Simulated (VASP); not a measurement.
A run of VASP 6.6.1:

The input INCAR:

```
ALGO = Normal ; EDIFF = 1E-6
ENCUT = 500 ; GGA = PS
GGA_COMPAT = False ; ISIF = 2
ISMEAR = 0 ; LASPH = True
LCHARG = True ; LELF = True
LREAL = False ; LVHAR = True
LWAVE = False ; NBANDS = 21
NELM = 120 ; PREC = Accurate
SIGMA = 0.01
```

File KPOINTS:

```
k-points
0
Gamma
  2 2 2
```

POSCAR

```
GaBAs2
1.0
    3.6615741110      0.0000000000      0.0000000000
    0.0000000000      3.6615741110      0.0000000000
    0.0000000000      0.0000000000      5.3547502671
B As Ga
1 2 1
Direct
    0.0000000000      0.0000000000      0.0000000000
    0.0000000000      0.5000000000      0.2139711069
    0.5000000000      0.0000000000      0.7860288931
    0.5000000000      0.5000000000      0.5000000000
```

Potentials or basis: VASP PAW PBE potentials, release 64 (B, As, Ga_d).

Run with:

```console
$ cat potpaw_PBE.64/B/POTCAR potpaw_PBE.64/As/POTCAR potpaw_PBE.64/Ga_d/POTCAR > POTCAR
$ mpirun -np 1 vasp_std > vasp.out
```

Hardware: 1 thread of Intel Xeon 8481C, with other jobs on the host.

Estimate the wall time of this run.

Wall time 14 s on 1 thread of Intel Xeon 8481C, with other jobs on the host, peak memory 0.17 GiB. Counts: scf iterations 13, k points 6.
